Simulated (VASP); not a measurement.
Wanted: the native input for a VASP 6.6.1 run.

* Task: relaxation of the atoms
* Functional: PBE
* Potentials or basis: VASP PAW PBE potentials, release 64 (H, Na_pv)
* Cutoff: 450 eV
* k mesh: 2 × 2 × 2, shifted
* Occupations: gaussian, width 0.01 eV
* Spin: no spin polarisation
* Dipole correction: no
* Further INCAR settings: LREAL = Auto; ALGO = Normal; EDIFF = 1e-07; IBRION = 2; EDIFFG = -0.025; NSW = 65

The structure of Na15H17 (a cell with a defect) lies in POSCAR:

```
Na15H17
1.0
   -4.8309073878      4.8309073878      4.8309073878
    4.8309073878     -4.8309073878      4.8309073878
    4.8309073878      4.8309073878     -4.8309073878
H Na
17 15
Direct
    0.5000000000      0.5000000000      0.0000000000
    0.5000000000      0.7500000000      0.2500000000
    0.5000000000      0.0000000000      0.0000000000
    0.5000000000      0.2500000000      0.7500000000
    0.7500000000      0.5000000000      0.2500000000
    0.5000000000      0.5000000000      0.5000000000
    0.7500000000      0.7500000000      0.0000000000
    0.7500000000      0.0000000000      0.7500000000
    0.0000000000      0.2500000000      0.2500000000
    0.7500000000      0.2500000000      0.5000000000
    0.0000000000      0.5000000000      0.0000000000
    0.0000000000      0.7500000000      0.7500000000
    0.2500000000      0.0000000000      0.2500000000
    0.0000000000      0.0000000000      0.5000000000
    0.2500000000      0.2500000000      0.0000000000
    0.2500000000      0.5000000000      0.7500000000
    0.2500000000      0.7500000000      0.5000000000
    0.5000000000      0.7500000000      0.7500000000
    0.5000000000      0.0000000000      0.5000000000
    0.7500000000      0.2500000000      0.0000000000
    0.5000000000      0.2500000000      0.2500000000
    0.7500000000      0.5000000000      0.7500000000
    0.7500000000      0.7500000000      0.5000000000
    0.0000000000      0.0000000000      0.0000000000
    0.7500000000      0.0000000000      0.2500000000
    0.0000000000      0.2500000000      0.7500000000
    0.0000000000      0.5000000000      0.5000000000
    0.2500000000      0.7500000000      0.0000000000
    0.0000000000      0.7500000000      0.2500000000
    0.2500000000      0.0000000000      0.7500000000
    0.2500000000      0.2500000000      0.5000000000
    0.2500000000      0.5000000000      0.2500000000
```

These files were run (other wordings do the same):

INCAR

```
  PREC = Accurate
  ENCUT = 450
  EDIFF = 1E-7
  ISMEAR = 0
  SIGMA = 0.01
  LREAL = Auto
  LASPH = True
  NELM = 120
  ALGO = Normal
  ISIF = 2
  LWAVE = False
  LCHARG = False
  GGA = PE
  IBRION = 2
  NSW = 65
  EDIFFG = -0.025
  GGA_COMPAT = False
  NELMIN = 4
```

KPOINTS

```
Automatic mesh
0
Gamma
  2 2 2
  0.5 0.5 0.5
```

Potentials or basis: VASP PAW PBE potentials, release 64 (H, Na_pv).

Launch:

```console
$ cat potpaw_PBE.64/H/POTCAR potpaw_PBE.64/Na_pv/POTCAR > POTCAR
$ mpirun -np 1 vasp_std > vasp.out
```

Results of the run:

```json
{
 "Energy gained by relaxing": "1.6 meV/atom",
 "Ionic steps": "7",
 "Pressure after relaxing": "-1.0 GPa",
 "Largest force after relaxing": "0.022 eV/Å",
 "Band gap on the k mesh": "0.89 eV"
}
```

Wall time 15 min on 1 thread of Oxide Virtual Turin-like Processor (shared host), peak memory 0.49 GiB.
